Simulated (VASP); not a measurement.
Be2SeO4:

```
Be Se O
1.0
     0.00000    3.18973    4.93366
     2.78396    0.00000    4.93366
     2.78396    3.18973    0.00000
Be Se O
2 1 4
Direct
  0.22694 0.22694 0.77306
  0.77306 0.77306 0.22694
  0.50000 0.50000 0.50000
  0.91246 0.08754 0.91246
  0.08754 0.91246 0.08754
  0.50000 0.00000 0.50000
  0.00000 0.50000 0.00000
```

The cell was generated, and may not be a known phase.

```yaml
Program: VASP 6.6.1
Task: relaxation of cell and atoms
Functional: PBE
Potentials_or_basis: VASP PAW PBE potentials, release 64 (Be, Se, O)
Cutoff: 600 eV
k_mesh: 3 × 3 × 3
Occupations: gaussian, width 0.15 eV
Spin: no spin polarisation
```

At the start: pressure 20.0 GPa; volume 12.52 Å³/atom.

**Question.** How do energy, volume and symmetry change on relaxing?

**Answer.** Over 22 steps the energy falls by 582.0 meV/atom and the volume is 16.11 Å³/atom (+28.7 %); space group Fmmm (No. 69, to 0.1 Å) before and after.

The path:
```csv
step,energy change (eV),largest force (eV/Å),pressure (GPa),volume (Å³)
1,0.0000,16.3770,19.99,87.62
2,-1.7712,3.3567,-12.37,108.47
3,-2.0132,3.5562,-12.46,110.33
4,-2.5428,3.6016,-12.38,114.09
5,-3.3708,1.8235,-9.79,121.81
6,-3.3990,0.5308,-7.68,124.76
7,-3.4127,1.2328,-8.98,123.04
8,-2.8070,6.6209,18.49,105.56
9,-3.8707,1.0375,-0.45,115.48
10,-3.8710,1.0974,-0.23,115.33
11,-3.8767,0.6663,0.53,113.76
12,-3.9293,0.1247,-0.02,114.54
13,-3.9615,0.2522,0.44,114.26
14,-4.0119,0.6907,1.89,113.26
15,-4.0301,0.4647,1.17,113.73
16,-4.0518,0.1576,-0.87,115.11
17,-4.0570,0.1307,-0.93,115.03
18,-4.0612,0.1707,-1.00,114.89
19,-4.0615,0.1821,-1.01,114.85
20,-4.0674,0.1566,-0.50,114.06
21,-4.0703,0.2353,0.14,113.12
22,-4.0738,0.0346,-0.10,112.78
```

Final structure:
```
Be Se O
1.0
     0.00000    3.61165    5.52428
     2.82639    0.00000    5.52428
     2.82639    3.61165    0.00000
Be Se O
2 1 4
Direct
  0.22638 0.22638 0.77362
  0.77362 0.77362 0.22638
  0.50000 0.50000 0.50000
  0.73809 0.26191 0.73809
  0.26191 0.73809 0.26191
  0.50000 0.00000 0.50000
  0.00000 0.50000 0.00000
```

Caveat: the k points lie up to 0.51 Å⁻¹ apart in the final cell; the standard files for N, O and F lose accuracy on very short bonds; the volume moved by over 15 % at a fixed basis, so the end points are rough; the relaxation stopped at a loose force limit of 0.08 eV/Å, so its end isn't a converged minimum.

Cost: the PBE cell relaxation behind this (7 atoms in its input) needed 9.4 min of wall time on one MPI rank of Intel Xeon (Emerald Rapids). Launch command: `mpirun -np 1 vasp_std > vasp.out`. The host was shared with other jobs.
